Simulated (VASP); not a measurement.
Write the native input for VASP 6.6.1 that does the following.

| Quantity | Value |
| --- | --- |
| Task | single point |
| Functional | PBEsol |
| Potentials or basis | VASP PAW PBE potentials, release 64 (Fe) |
| Cutoff | 520 eV |
| k mesh | 17 × 17 × 10 |
| Occupations | fermi-dirac, width 0.08 eV |
| Spin | no spin polarisation |
| Dipole correction | no |
| Further INCAR settings | ALGO = Normal; EDIFF = 1e-06; NBANDS = 15 |

The structure of Fe lies in POSCAR:

```
Fe
1.0
    2.4341575853      0.0000000000      0.0000000000
   -1.2170787927      2.1080423057      0.0000000000
    0.0000000000      0.0000000000      3.9571925041
Fe
2
Direct
    0.3333333333      0.6666666667      0.2500000000
    0.6666666667      0.3333333333      0.7500000000
```

This isn't the form of Fe at room conditions, which is bcc.

This cell differs from its parent crystal: zz strain of +3 %.

One way to write it, as run:

INCAR

```
ALGO = Normal ; EDIFF = 1E-6
ENCUT = 520 ; GGA = PS
ISIF = 2 ; ISMEAR = -1
LASPH = T ; LCHARG = F
LREAL = F ; LWAVE = F
NBANDS = 15 ; NELM = 60
PREC = Accurate ; SIGMA = 0.08
```

KPOINTS

```
k-points
0
Gamma
  17 17 10
```

Potentials or basis: VASP PAW PBE potentials, release 64 (Fe).

The run is started by

```bash
$ cat potpaw_PBE.64/Fe/POTCAR > POTCAR
$ mpirun -np 1 vasp_std > vasp.out
```

It gave:

The pressure is -10.3 GPa and the band gap on the k mesh is zero (bands 8 and 9 overlap by 1.86 eV).

Caveat: the cell differs from its parent crystal (zz strain of +3 %); the cell stands under tension; the PAW data sets were made with another functional, which shifts forces and pressure a little; the run has no spin polarisation.

Wall time 96 s on 1 thread of Intel Xeon 8259CL, with other jobs on the host, peak memory 0.17 GiB.
